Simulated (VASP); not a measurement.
# CsSeI3 (Ama2) in VASP: single point with PBE

Aim: the single point of CsSeI3 with PBE.

Program: VASP 6.6.1. These are calculated values, not measurements. Logs are shortened: lines on timing, memory, paths and dates and some standing lists are left out, and cuts for length are marked.

### 1 The cell of the first run

The typed cell holds 10 atoms: a = 8.193 Å, b = 8.193 Å, c = 6.832 Å, α = 90.00°, β = 90.00°, γ = 60.00°.

### 2 Single point, PBE

INCAR reads:

```
SYSTEM = CsSeI3
PREC     = Accurate       ! precision mode
ENCUT    = 520            ! plane-wave cutoff, eV
EDIFF    = 1E-6           ! SCF threshold, eV
ISMEAR   = 0              ! smearing method
SIGMA    = 0.2699         ! smearing width, eV
LREAL    = .FALSE.        ! projectors in reciprocal space
LASPH    = .TRUE.         ! aspherical terms in the spheres
NELM     = 100            ! most SCF steps
ALGO     = Normal         ! electronic algorithm
ISIF     = 2              ! what is computed and relaxed
LWAVE    = .FALSE.        ! write WAVECAR
LCHARG   = .FALSE.        ! write CHGCAR
GGA      = PE             ! functional
NBANDS   = 47             ! bands
```

KPOINTS reads:

```
regular mesh
0
G
  5 5 5
  0 0 0
```

POSCAR reads:

```
CsSeI3
1.0
    4.0965090000      7.0953620000      0.0000000000
   -4.0965090000      7.0953620000      0.0000000000
    0.0000000000      0.0000000000      6.8315500000
Cs I Se
2 6 2
Direct
    0.3333000000      0.3334000000      0.2500000000
    0.6666000000      0.6667000000      0.7500000000
    0.1690000000      0.6620000000      0.7500000000
    0.3380000000      0.8310000000      0.2500000000
    0.1690000000      0.1690000000      0.7500000000
    0.8310000000      0.3380000000      0.2500000000
    0.6620000000      0.1690000000      0.7500000000
    0.8310000000      0.8310000000      0.2500000000
    0.0000000000      0.0000000000      0.0000000000
    0.0000000000      0.0000000000      0.5000000000
```

Potentials or basis: VASP PAW PBE potentials, release 64 (Cs_sv, I, Se).

Started as:

```
> cat potpaw_PBE.64/Cs_sv/POTCAR potpaw_PBE.64/I/POTCAR potpaw_PBE.64/Se/POTCAR > POTCAR
> mpirun -np 1 vasp_std > vasp.out
```

OUTCAR:

```text
SYSTEM = CsSeI3
   PREC = Accurate
   ENCUT = 520
   EDIFF = 1E-6
   ISMEAR = 0
   LREAL = .FALSE.
   LASPH = .TRUE.
   NELM = 100
   ISIF = 2
   GGA = PE

 ion  position               nearest neighbor table
   1  0.333  0.333  0.250-
   2  0.667  0.667  0.750-
   3  0.169  0.662  0.750-   9 2.94  10 2.94
   4  0.338  0.831  0.250-   9 2.94  10 2.94
   5  0.169  0.169  0.750-   9 2.94  10 2.94
   6  0.831  0.338  0.250-   9 2.94  10 2.94
   7  0.662  0.169  0.750-   9 2.94  10 2.94
   8  0.831  0.831  0.250-   9 2.94  10 2.94
   9  0.000  0.000  0.000-   3 2.94   4 2.94   6 2.94   7 2.94   5 2.94   8 2.94
  10  0.000  0.000  0.500-   3 2.94   4 2.94   6 2.94   7 2.94   5 2.94   8 2.94

  LATTYP: Found a hexagonal cell.
 ALAT       =     8.1930182410
 C/A-ratio  =     0.8338258013

  Lattice vectors:

 A1 = (   4.0965090000,  -7.0953620000,   0.0000000000)
 A2 = (   4.0965090000,   7.0953620000,   0.0000000000)
 A3 = (   0.0000000000,   0.0000000000,   6.8315500000)

Analysis of symmetry for initial positions (statically):
=====================================================================
 Subroutine PRICEL returns:
 Original cell was already a primitive cell.

 Routine SETGRP: Setting up the symmetry group for a
 hexagonal supercell.

 Subroutine GETGRP returns: Found  4 space group operations
 (whereof  2 operations were pure point group operations)
 out of a pool of 24 trial point group operations.

The static configuration has the point symmetry C_2 .
 The point group associated with its full space group is C_2v.

Analysis of symmetry for dynamics (positions and initial velocities):
=====================================================================
 Subroutine PRICEL returns:
 Original cell was already a primitive cell.

 Routine SETGRP: Setting up the symmetry group for a
 hexagonal supercell.

 Subroutine GETGRP returns: Found  4 space group operations
 (whereof  2 operations were pure point group operations)
 out of a pool of 24 trial point group operations.

The dynamic configuration has the point symmetry C_2 .
 The point group associated with its full space group is C_2v.

 Subroutine INISYM returns: Found  4 space group operations
 (whereof  2 operations are pure point group operations),
 and found     1 'primitive' translations

[... 116 lines left out ...]
   ISIF   =      2    stress and relaxation
   ISYM   =      2    0-nonsym 1-usesym 2-fastsym
   POTIM  = 0.5000    time-step for ionic-motion
   TEBEG  =    0.0;   TEEND  =   0.0 temperature during run
   PSTRESS=    0.0 pullay stress
   NELECT =      72.0000    total number of electrons
   NUPDOWN=      -1.0000    fix difference up-down
   EMIN   =  10.00;   EMAX   =-10.00  energy-range for DOS
   EFERMI =   0.00;   METHOD = LEGACY
   ISMEAR =     0;   SIGMA  =   0.27  broadening in eV -4-tet -1-fermi 0-gaus
   EFERMI_NEDOS =   21; number of points for ismear=-14 and -15
   IALGO  =     38    algorithm
   IMIX   =      4    mixing-type and parameters
     AMIX     =   0.40;   BMIX     =  1.00
     AMIX_MAG =   1.60;   BMIX_MAG =  1.00
  volume/ion in A,a.u.               =      39.71       268.00
  Fermi-wavevector in a.u.,A,eV,Ry     =   0.926559  1.750943 11.680760  0.858512
  Thomas-Fermi vector in A             =   2.052534
   LORBIT       =      0    0 simple, 1 ext, 2 COOP (PROOUT), +10 PAW based schemes
   GGA     = PE    functional components
   LHFCALC =     F    Hartree Fock is set to
   AEXX    =    0.0000 exact exchange contribution
   IVDW    =     0    specifies the selected vdW correction
   LEPSILON=     F    determine dielectric tensor
   LRPA    =     F    only Hartree local field effects (RPA)
 non-spin polarized calculation
 Gauss-broadening in eV      SIGMA  =   0.27
  energy-cutoff  :      520.00
  volume of cell :      397.13
 maximum number of plane-waves:     10729
 NGX is ok and might be reduce to    64
   NGX = 31   NGY = 31   NGZ = 25

 number of electron      72.0000006 magnetization

 Free energy of the ion-electron system (eV)
  ---------------------------------------------------
  ext. energy  EPLUGINS =         0.00000000
  ---------------------------------------------------
  free energy    TOTEN  =       -21.20563088 eV

  energy without entropy =      -20.83329432  energy(sigma->0) =      -21.01946260

 E-fermi :   3.5273     XC(G=0):  -8.2077

 val. band max:        3.5270363443   @ k =   0.4000  -0.4000   0.0000
 cond. band min:       3.5342160119   @ k =   0.0000   0.0000   0.0000
 fundamental gap:      0.0071796676
 Fermi energy:         3.5273450065

 k-point     1 :       0.0000    0.0000    0.0000
  band No.  band energies     occupation
      1     -18.3757      2.00000
      2     -18.3719      2.00000
      3     -11.6040      2.00000
      4      -9.7906      2.00000
      5      -9.5825      2.00000
      6      -9.5213      2.00000
[... 1189 lines left out ...]
     46       8.2074      0.00000
     47       8.3381      0.00000

 [... further k-points ...]

------------------------ aborting loop because EDIFF is reached ----------------------------------------

  FORCE on cell =-STRESS in cart. coord.  units (eV):
  Direction    XX          YY          ZZ          XY          YZ          ZX
  --------------------------------------------------------------------------------------
  -------------------------------------------------------------------------------------
  Total        5.3043977      5.3037012      7.4542651      0.0000000      0.0000000      0.0000000
  in kB       21.3997618     21.3969520     30.0730652      0.0000000      0.0000000      0.0000000
  external PRESSURE =      24.2899263 kB  Pullay stress =       0.0000000 kB

 VOLUME and BASIS-vectors are now :
 -----------------------------------------------------------------------------
  energy-cutoff  :      520.00
  volume of cell :      397.13
      direct lattice vectors                 reciprocal lattice vectors
     4.096509000  7.095362000  0.000000000     0.122055145  0.070468568  0.000000000
    -4.096509000  7.095362000  0.000000000    -0.122055145  0.070468568  0.000000000
     0.000000000  0.000000000  6.831550000     0.000000000  0.000000000  0.146379665

 POSITION                                       TOTAL-FORCE (eV/Angst)
 -----------------------------------------------------------------------------------
     -0.00041      4.73048      1.70789         0.000291     -0.000184     -0.000000
     -0.00041      9.46025      5.12366         0.000291      0.000184      0.000000
     -2.01958      5.89625      5.12366         0.756784     -0.437078     -0.000000
     -2.01958      8.29448      1.70789         0.756784      0.437078      0.000000
      0.00000      2.39823      5.12366        -0.000127      0.873827      0.000000
      2.01958      8.29448      1.70789        -0.756828      0.436958      0.000000
      2.01958      5.89625      5.12366        -0.756828     -0.436958     -0.000000
      0.00000     11.79249      1.70789        -0.000127     -0.873827      0.000000
      0.00000      0.00000      0.00000        -0.000120     -0.000000      0.000000
      0.00000      0.00000      3.41578        -0.000120     -0.000000      0.000000
 -----------------------------------------------------------------------------------
    total drift:                                0.000002     -0.000000      0.000000

  FREE ENERGIE OF THE ION-ELECTRON SYSTEM (eV)
  ---------------------------------------------------
  free  energy   TOTEN  =       -21.2056308752 eV

  energy  without entropy=      -20.8332943205  energy(sigma->0) =      -21.01946260
```

OSZICAR:

```text
N       E                     dE             d eps       ncg     rms          rms(c)
DAV:   1     0.458351037706E+03    0.45835E+03   -0.27740E+04  2538   0.126E+03
DAV:   2     0.248676257996E+02   -0.43348E+03   -0.42358E+03  3311   0.200E+02
DAV:   3    -0.203752528358E+02   -0.45243E+02   -0.44914E+02  3157   0.717E+01
DAV:   4    -0.213211971400E+02   -0.94594E+00   -0.94281E+00  2942   0.120E+01
DAV:   5    -0.213461861948E+02   -0.24989E-01   -0.24981E-01  3176   0.199E+00    0.102E+01
DAV:   6    -0.211969486396E+02    0.14924E+00   -0.31046E-01  3038   0.218E+00    0.646E+00
DAV:   7    -0.212006307170E+02   -0.36821E-02   -0.21803E-01  2881   0.146E+00    0.156E+00
DAV:   8    -0.212056783420E+02   -0.50476E-02   -0.13676E-02  3374   0.425E-01    0.295E-01
DAV:   9    -0.212053125984E+02    0.36574E-03   -0.20014E-03  2932   0.158E-01    0.134E-01
DAV:  10    -0.212056067070E+02   -0.29411E-03   -0.73831E-04  2874   0.108E-01    0.317E-02
DAV:  11    -0.212056142013E+02   -0.74944E-05   -0.10956E-04  2916   0.365E-02    0.224E-02
DAV:  12    -0.212056260710E+02   -0.11870E-04   -0.11689E-05  3177   0.128E-02    0.141E-02
DAV:  13    -0.212056306737E+02   -0.46027E-05   -0.15065E-05  2909   0.148E-02    0.422E-03
DAV:  14    -0.212056308752E+02   -0.20151E-06   -0.41610E-07  1801   0.243E-03
   1 F= -.21205631E+02 E0= -.21019463E+02  d E =-.372337E+00
```

stdout:

```text
POSCAR found type information on POSCAR CsI Se
 POSCAR found :  3 types and      10 ions
 scaLAPACK will be used
 LDA part: xc-table for (Slater+PW92), standard interpolation
 POSCAR, INCAR and KPOINTS ok, starting setup
 FFT: planning ... GRIDC
 FFT: planning ... GRID_SOFT
 FFT: planning ... GRID
 WAVECAR not read
 entering main loop
```

It took 15 min on 1 thread of AMD EPYC 7R13, shared host; peak memory 0.75 GiB.

What came out:

```
Free energy            : -21.2056 eV
Pressure               : 2.4 GPa
Largest force          : 0.874 eV/Å
Band gap on the k mesh : zero (band 36 reaches 3.53 eV, above the bottom of band 37 at 3.45 eV)
```

Forces on the atoms (eV/Å):
```
Cs   0.000  0.000  0.000
Cs   0.000  0.000  0.000
I    0.757 -0.437  0.000
I    0.757  0.437  0.000
I    0.000  0.874  0.000
I   -0.757  0.437  0.000
I   -0.757 -0.437  0.000
I    0.000 -0.874  0.000
Se   0.000  0.000  0.000
Se   0.000  0.000  0.000
```

Levels at points of the mesh, in eV from the Fermi level:
| k point | band 34 | band 35 | band 36 | band 37 | band 38 | band 39 |
| --- | --- | --- | --- | --- | --- | --- |
| (0.00, 0.00, 0.00) | -1.59 | -0.51 | -0.11 | 0.01 | 0.01 | 0.74 |

Caveat: spin-orbit coupling is left out, which moves the levels of the heavy elements.
